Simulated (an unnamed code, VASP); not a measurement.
# AlAs: VASP beside the unnamed code

The input INCAR:

```
  PREC = Accurate
  ENCUT = 500
  EDIFF = 1E-7
  ISMEAR = -1
  SIGMA = 0.05
  LREAL = False
  LASPH = True
  NELM = 120
  ALGO = Normal
  ISIF = 3
  LWAVE = False
  LCHARG = False
  GGA = RE
  IBRION = 2
  NSW = 80
  EDIFFG = -0.02
  GGA_COMPAT = False
  NELMIN = 4
```

File KPOINTS:

```
Automatic mesh
0
Gamma
  8 8 8
```

POSCAR

```
AlAs
1.0
    0.0000000000      2.8304000000      2.8304000000
    2.8304000000      0.0000000000      2.8304000000
    2.8304000000      2.8304000000      0.0000000000
As Al
1 1
Direct
    0.7500000000      0.7500000000      0.7500000000
    0.0000000000      0.0000000000      0.0000000000
```

input.yaml

```yaml
crystal:
  lattice:
    - [0.0, 2.8304, 2.8304]
    - [2.8304, 0.0, 2.8304]
    - [2.8304, 2.8304, 0.0]
  atoms:
    - { symbol: As, position: [0.75, 0.75, 0.75] }
    - { symbol: Al, position: [0.0, 0.0, 0.0] }
kpoints:
  mp_grid: { grid: [8, 8, 8] }
scf:
  occupations: { method: fermi_dirac, width: 0.05 }
hamiltonian:
  xc: revpbe
  pseudopotentials: { kind: all_electron, lapw: { basis_error: 0.001 } }
output:
  forces: true
  stress: true
relax:
  f_tol: 0.02
  max_steps: 60
  cell: {}
```

Alike in both runs: task relaxation of cell and atoms; functional revPBE; k mesh 8 × 8 × 8; occupations fermi-dirac, width 0.05 eV; no spin polarisation.

|  | VASP | unnamed code |
| --- | --- | --- |
| version | VASP 6.6.1 | unnamed code |
| potentials or method | VASP PAW PBE potentials, release 64 (As, Al), cutoff 500 eV | all-electron LAPW, scalar-relativistic |

The unnamed code gave:

| Item | Value |
| --- | --- |
| relaxed volume (Å³/atom) | 23.87 |
| relaxed cell length with the largest relative difference (Å) | 4.072 |

Q: What did VASP give for the same quantities?

A: Relaxed volume (Å³/atom): 23.92; relaxed cell length with the largest relative difference (Å): 4.075.

VASP's potentials were made for PBE, not for revPBE. The unnamed code ran all-electron here, and VASP with PAW potentials.

Run times:

- unnamed code: 27 s of wall time on 1 thread of an Arm Neoverse V1, started by `dft run input.yaml --threads 1 --pin off --max-ram 3072MiB --backend cpu --events-out ev --progress --plain --runs-dir out`.

Each run was timed once on a host shared with other jobs, which can slow it. The unnamed code's time covers its whole relaxation, of 4 steps. The unnamed code was a development build. These times show the scale of the cost.
